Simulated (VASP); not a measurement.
# Ge in VASP: single point with LDA

Aim: the single point of Ge with LDA.

Everything below comes from runs of VASP 6.6.1. Logs are shortened: lines on timing, memory, paths and dates and some standing lists are left out, and cuts for length are marked.

### Step 1. The cell of the first run

The cell holds a slab with vacuum, 2 atoms: a = 3.958 Å, b = 3.958 Å, c = 28.000 Å, α = 90.00°, β = 90.00°, γ = 120.00°.

### Step 2. Single point, LDA

Contents of INCAR:

```
SYSTEM = Ge
PREC = Accurate
ENCUT = 410
EDIFF = 1E-6
ISMEAR = 0
SIGMA = 0.1
LREAL = .FALSE.
LASPH = .TRUE.
NELM = 120
ALGO = Normal
ISIF = 2
LWAVE = .FALSE.
LCHARG = .FALSE.
LDIPOL = .TRUE.
IDIPOL = 3
DIPOL = 0.5 0.5 0.500
GGA = CA
NBANDS = 21
GGA_COMPAT = .FALSE.
NELMDL = -8
```

Contents of KPOINTS:

```
Automatic mesh
0
G
  12 12 1
  0 0 0
```

Contents of POSCAR:

```
Ge
1.0
    3.9580000000      0.0000000000      0.0000000000
   -1.9790000000      3.4277285482      0.0000000000
    0.0000000000      0.0000000000     28.0000000000
Ge
2
Direct
    0.3333333333      0.6666666667      0.5000000000
    0.6666666667      0.3333333333      0.5000000000
```

Potentials or basis: VASP PAW LDA potentials, release 64 (Ge_d).

Command:

```sh
$ cat potpaw_LDA.64/Ge_d/POTCAR > POTCAR
$ mpirun -np 1 vasp_std > vasp.out
```

OUTCAR:

```text
SYSTEM = Ge
   PREC = Accurate
   ENCUT = 410
   EDIFF = 1E-6
   ISMEAR = 0
   LREAL = .FALSE.
   LASPH = .TRUE.
   NELM = 120
   ISIF = 2
   GGA = CA
   NELMDL = -8

 ion  position               nearest neighbor table
   1  0.333  0.667  0.500-   2 2.29   2 2.29   2 2.29
   2  0.667  0.333  0.500-   1 2.29   1 2.29   1 2.29

  LATTYP: Found a hexagonal cell.
 ALAT       =     3.9580000000
 C/A-ratio  =     7.0742799394

  Lattice vectors:

 A1 = (   3.9580000000,   0.0000000000,   0.0000000000)
 A2 = (  -1.9790000000,   3.4277285482,   0.0000000000)
 A3 = (   0.0000000000,   0.0000000000,  28.0000000000)

Analysis of symmetry for initial positions (statically):
=====================================================================
 Subroutine PRICEL returns:
 Original cell was already a primitive cell.

 Routine SETGRP: Setting up the symmetry group for a
 hexagonal supercell.

 Subroutine GETGRP returns: Found 24 space group operations
 (whereof 24 operations were pure point group operations)
 out of a pool of 24 trial point group operations.

The static configuration has the point symmetry D_6h.

Analysis of symmetry for dynamics (positions and initial velocities):
=====================================================================
 Subroutine PRICEL returns:
 Original cell was already a primitive cell.

 Routine SETGRP: Setting up the symmetry group for a
 hexagonal supercell.

 Subroutine GETGRP returns: Found 24 space group operations
 (whereof 24 operations were pure point group operations)
 out of a pool of 24 trial point group operations.

The dynamic configuration has the point symmetry D_6h.

 Subroutine INISYM returns: Found 24 space group operations
 (whereof 24 operations are pure point group operations),
 and found     1 'primitive' translations

----------------------------------------------------------------------------------------

                                     Primitive cell

  volume of cell :     379.8746

  direct lattice vectors                    reciprocal lattice vectors
     3.958000000  0.000000000  0.000000000     0.252652855  0.145869194  0.000000000
    -1.979000000  3.427728548  0.000000000     0.000000000  0.291738388  0.000000000
     0.000000000  0.000000000 28.000000000     0.000000000  0.000000000  0.035714286

  length of vectors
     3.958000000  3.958000000 28.000000000     0.291738388  0.291738388  0.035714286

  position of ions in fractional coordinates (direct lattice)
     0.333333333  0.666666667  0.500000000
     0.666666667  0.333333333  0.500000000

  ion indices of the primitive-cell ions
   primitive index   ion index
                 1           1
                 2           2

----------------------------------------------------------------------------------------

 KPOINTS: Automatic mesh

Automatic generation of k-mesh.
 Grid dimensions read from file:
 generate k-points for:   12   12    1

 Generating k-lattice:

  Cartesian coordinates                     Fractional coordinates (reciprocal lattice)
     0.021054405  0.012155766  0.000000000     0.083333333  0.000000000  0.000000000
     0.000000000  0.024311532  0.000000000     0.000000000  0.083333333  0.000000000
     0.000000000  0.000000000  0.035714286     0.000000000  0.000000000  1.000000000

  Length of vectors
     0.024311532  0.024311532  0.035714286

  Shift w.r.t. Gamma in fractional coordinates (k-lattice)
     0.000000000  0.000000000  0.000000000

 Subroutine IBZKPT returns following result:
 ===========================================

 Found     19 irreducible k-points:

 Following reciprocal coordinates:
            Coordinates               Weight
  0.000000  0.000000  0.000000      1.000000
  0.083333  0.000000  0.000000      6.000000
  0.166667 -0.000000  0.000000      6.000000
  0.250000  0.000000  0.000000      6.000000
  0.333333  0.000000  0.000000      6.000000
  0.416667  0.000000  0.000000      6.000000
[... 11 lines left out ...]
  0.333333  0.250000  0.000000     12.000000
  0.333333  0.333333  0.000000      2.000000
   k-points           NKPTS =     19   k-points in BZ     NKDIM =     19   number of bands    NBANDS=     21
   number of dos      NEDOS =    301   number of ions     NIONS =      2
   total plane-waves  NPLWV = 150528
   dimension x,y,z NGX =    28 NGY =   28 NGZ =  192
   dimension x,y,z NGXF=    56 NGYF=   56 NGZF=  384
   ions per type =               2
   NGX,Y,Z   is equivalent  to a cutoff of  11.76, 11.76, 11.40 a.u.
   NGXF,Y,Z  is equivalent  to a cutoff of  23.52, 23.52, 22.80 a.u.
 SYSTEM =  Ge
   PREC   = accura    normal or accurate (medium, high low for compatibility)
   ISTART =      0    job   : 0-new  1-cont  2-samecut
   ICHARG =      2    charge: 1-file 2-atom 10-const
   ISPIN  =      1    spin polarized calculation?
   LNONCOLLINEAR =      F non collinear calculations
   LSORBIT =      F    spin-orbit coupling
   LASPH  =      T    aspherical Exc in radial PAW
   ENCUT  =  410.0 eV  30.13 Ry    5.49 a.u.   6.53  6.53 46.23*2*pi/ulx,y,z
   NELM   =    120;   NELMIN=  2; NELMDL= -8     # of ELM steps
   EDIFF  = 0.1E-05   stopping-criterion for ELM
   LREAL  =      F    real-space projection
   EDIFFG = 0.1E-04   stopping-criterion for IOM
   NSW    =      0    number of steps for IOM
   IBRION =     -1    ionic relax: 0-MD 1-quasi-New 2-CG
   NFREE  =      0    steps in history (QN), initial steepest desc. (CG)
   ISIF   =      2    stress and relaxation
   ISYM   =      2    0-nonsym 1-usesym 2-fastsym
   POTIM  = 0.5000    time-step for ionic-motion
   TEBEG  =    0.0;   TEEND  =   0.0 temperature during run
   PSTRESS=    0.0 pullay stress
   NELECT =      28.0000    total number of electrons
   NUPDOWN=      -1.0000    fix difference up-down
   EMIN   =  10.00;   EMAX   =-10.00  energy-range for DOS
   EFERMI =   0.00;   METHOD = LEGACY
   ISMEAR =     0;   SIGMA  =   0.10  broadening in eV -4-tet -1-fermi 0-gaus
   EFERMI_NEDOS =   21; number of points for ismear=-14 and -15
   IALGO  =     38    algorithm
   IMIX   =      4    mixing-type and parameters
     AMIX     =   0.40;   BMIX     =  1.00
     AMIX_MAG =   1.60;   BMIX_MAG =  1.00
  volume/ion in A,a.u.               =     189.94      1281.76
  Fermi-wavevector in a.u.,A,eV,Ry     =   0.686406  1.297118  6.410419  0.471153
  Thomas-Fermi vector in A             =   1.766625
   LORBIT       =      0    0 simple, 1 ext, 2 COOP (PROOUT), +10 PAW based schemes
   GGA     = CA    functional components
   LHFCALC =     F    Hartree Fock is set to
   AEXX    =    0.0000 exact exchange contribution
   IVDW    =     0    specifies the selected vdW correction
   LEPSILON=     F    determine dielectric tensor
   LRPA    =     F    only Hartree local field effects (RPA)
 non-spin polarized calculation
 Gauss-broadening in eV      SIGMA  =   0.10
  energy-cutoff  :      410.00
  volume of cell :      379.87
 maximum number of plane-waves:      7269
 NGX is ok and might be reduce to    28

 number of electron      27.9999965 magnetization

 dipolmoment           0.000000      0.000000      0.000000 electrons x Angstroem

 Free energy of the ion-electron system (eV)
  ---------------------------------------------------
  ext. energy  EPLUGINS =         0.00000000
  ---------------------------------------------------
  free energy    TOTEN  =        -8.94019570 eV

  energy without entropy =       -8.93894736  energy(sigma->0) =       -8.93957153

 E-fermi :  -3.5082     XC(G=0):  -1.7006

 val. band max:       -4.0620432769   @ k =   0.3333   0.2500   0.0000
 cond. band min:      -3.4605270515   @ k =   0.3333   0.3333   0.0000
 fundamental gap:      0.6015162254
 Fermi energy:        -3.5082206762

 k-point     1 :       0.0000    0.0000    0.0000
  band No.  band energies     occupation
      1     -28.9121      2.00000
      2     -28.8724      2.00000
      3     -28.8724      2.00000
      4     -28.8077      2.00000
      5     -28.8077      2.00000
      6     -28.6677      2.00000
[... 13 lines left out ...]
     20       1.1395      0.00000
     21       1.5393      0.00000

 k-point     2 :       0.0833    0.0000    0.0000
  band No.  band energies     occupation
      1     -28.9148      2.00000
      2     -28.8882      2.00000
      3     -28.8835      2.00000
      4     -28.8092      2.00000
      5     -28.8055      2.00000
      6     -28.6535      2.00000
[... 13 lines left out ...]
     20       1.2285      0.00000
     21       1.6270      0.00000

 k-point     3 :       0.1667   -0.0000    0.0000
  band No.  band energies     occupation
      1     -28.9352      2.00000
      2     -28.9227      2.00000
      3     -28.8933      2.00000
      4     -28.8131      2.00000
      5     -28.7989      2.00000
      6     -28.6257      2.00000
[... 13 lines left out ...]
     20       1.2226      0.00000
     21       1.4954      0.00000

 k-point     4 :       0.2500    0.0000    0.0000
  band No.  band energies     occupation
      1     -28.9692      2.00000
      2     -28.9589      2.00000
      3     -28.8909      2.00000
      4     -28.8183      2.00000
      5     -28.7891      2.00000
      6     -28.6266      2.00000
[... 13 lines left out ...]
     20       1.9400      0.00000
     21       2.3262      0.00000

 k-point     5 :       0.3333    0.0000    0.0000
  band No.  band energies     occupation
      1     -28.9993      2.00000
      2     -28.9886      2.00000
      3     -28.8861      2.00000
      4     -28.8232      2.00000
      5     -28.7777      2.00000
      6     -28.6398      2.00000
[... 13 lines left out ...]
     20       2.9283      0.00000
     21       3.1448      0.00000
[... 262 lines left out ...]
     20       4.2600      0.00000
     21       4.3065      0.00000

 k-point    17 :       0.2500    0.2500    0.0000
  band No.  band energies     occupation
      1     -29.0698      2.00000
      2     -28.9429      2.00000
      3     -28.9024      2.00000
      4     -28.8342      2.00000
      5     -28.7482      2.00000
      6     -28.6698      2.00000
[... 13 lines left out ...]
     20       3.3949      0.00000
     21       3.5374      0.00000

 k-point    18 :       0.3333    0.2500    0.0000
  band No.  band energies     occupation
      1     -29.0846      2.00000
      2     -28.9390      2.00000
      3     -28.9054      2.00000
      4     -28.8374      2.00000
      5     -28.7318      2.00000
      6     -28.6866      2.00000
[... 13 lines left out ...]
     20       3.9793      0.00000
     21       4.2170      0.00000

 k-point    19 :       0.3333    0.3333    0.0000
  band No.  band energies     occupation
      1     -29.0918      2.00000
      2     -28.9207      2.00000
      3     -28.9207      2.00000
      4     -28.8392      2.00000
      5     -28.7092      2.00000
      6     -28.7092      2.00000
[... 13 lines left out ...]
     20       3.7308      0.00000
     21       3.7308      0.00000

------------------------ aborting loop because EDIFF is reached ----------------------------------------

 vacuum level on the upper side and lower side of the slab       (xc-potential included)        -0.007        -0.007

  FORCE on cell =-STRESS in cart. coord.  units (eV):
  Direction    XX          YY          ZZ          XY          YZ          ZX
  --------------------------------------------------------------------------------------
  -------------------------------------------------------------------------------------
  Total        0.9364642      0.9364642     -0.1062113      0.0000000      0.0000000      0.0000000
  in kB        3.9496764      3.9496764     -0.4479617      0.0000000      0.0000000      0.0000000
  external PRESSURE =       2.4837970 kB  Pullay stress =       0.0000000 kB

 VOLUME and BASIS-vectors are now :
 -----------------------------------------------------------------------------
  energy-cutoff  :      410.00
  volume of cell :      379.87
      direct lattice vectors                 reciprocal lattice vectors
     3.958000000  0.000000000  0.000000000     0.252652855  0.145869194  0.000000000
    -1.979000000  3.427728548  0.000000000     0.000000000  0.291738388  0.000000000
     0.000000000  0.000000000 28.000000000     0.000000000  0.000000000  0.035714286

 POSITION                                       TOTAL-FORCE (eV/Angst)
 -----------------------------------------------------------------------------------
     -0.00000      2.28515     14.00000        -0.000000      0.000000      0.000000
      1.97900      1.14258     14.00000         0.000000     -0.000000      0.000000
 -----------------------------------------------------------------------------------
    total drift:                                0.000000      0.000000      0.000000

  FREE ENERGIE OF THE ION-ELECTRON SYSTEM (eV)
  ---------------------------------------------------
  free  energy   TOTEN  =        -8.9401957014 eV

  energy  without entropy=       -8.9389473570  energy(sigma->0) =       -8.93957153

 vacuum level on the upper side and lower side of the slab         1.129         1.129
```

Run time: 94 s. Hardware: 1 thread of Intel Xeon 8481C, shared host; peak memory 0.33 GiB.

What came out:

* Free energy: -8.9402 eV
* Band gap on the k mesh: zero (bands 14 and 15 overlap by 0.64 eV)

Levels at points of the mesh, in eV from the Fermi level:
| k point | band 11 | band 12 | band 13 | band 14 | band 15 | band 16 | band 17 | band 18 |
| --- | --- | --- | --- | --- | --- | --- | --- | --- |
| (0.00, 0.00, 0.00) | -12.57 | -3.22 | -1.60 | -1.60 | -0.59 | 3.12 | 3.32 | 3.32 |
| (0.50, 0.00, 0.00) | -10.39 | -8.51 | -3.27 | -1.01 | 0.47 | 0.87 | 6.05 | 6.40 |

The gap in the log of VASP goes by the Fermi energy; the results here count the filled bands.